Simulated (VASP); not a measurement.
Write the native input for VASP 6.6.1 that does the following.

| Quantity | Value |
| --- | --- |
| Task | single point |
| Functional | PBE |
| Potentials or basis | VASP PAW PBE potentials, release 64 (Sn_d, Se) |
| Cutoff | 500 eV |
| k mesh | 2 × 6 × 6 |
| Occupations | gaussian, width 0.01 eV |
| Spin | no spin polarisation |
| Dipole correction | no |
| Further INCAR settings | ALGO = Normal; EDIFF = 1e-06; NBANDS = 50 |

The structure of SnSe lies in POSCAR:

```
SnSe
1.0
   11.3095386920      0.0000000000      0.0000000000
    0.0000000000      4.1341006688      0.0000000000
    0.0000000000      0.0000000000      4.2418087735
Sn Se
4 4
Direct
    0.1171630442      0.2500000000      0.0682689535
    0.3828369558      0.7500000000      0.5682689535
    0.6171630442      0.2500000000      0.4317310465
    0.8828369558      0.7500000000      0.9317310465
    0.3585871694      0.2500000000      0.0171821969
    0.1414128306      0.7500000000      0.5171821969
    0.8585871694      0.2500000000      0.4828178031
    0.6414128306      0.7500000000      0.9828178031
```

The input as run:

INCAR

```
SYSTEM = SnSe
PREC = Accurate
ENCUT = 500
EDIFF = 1E-6
ISMEAR = 0
SIGMA = 0.01
LREAL = .FALSE.
LASPH = .TRUE.
NELM = 120
ALGO = Normal
ISIF = 2
LWAVE = .FALSE.
LCHARG = .FALSE.
GGA = PE
NBANDS = 50
GGA_COMPAT = .FALSE.
```

KPOINTS

```
regular mesh
0
G
  2 6 6
  0 0 0
```

Potentials or basis: VASP PAW PBE potentials, release 64 (Sn_d, Se).

The run is started by

```sh
$ cat potpaw_PBE.64/Sn_d/POTCAR potpaw_PBE.64/Se/POTCAR > POTCAR
$ mpirun -np 1 vasp_std > vasp.out
```

Results of the run:

The pressure is 5.0 GPa, the largest force is 0.018 eV/Å and the band gap on the k mesh is 0.29 eV (least direct gap 0.48 eV).

Caveat: the cell stands under pressure; semilocal functionals underestimate gaps, and a narrow one can read as zero; spin-orbit coupling is left out, which moves the levels of the heavy elements.

Run time: 4.5 min on 1 thread of Oxide Virtual Turin-like Processor, with other jobs on the host, peak memory 0.36 GiB.
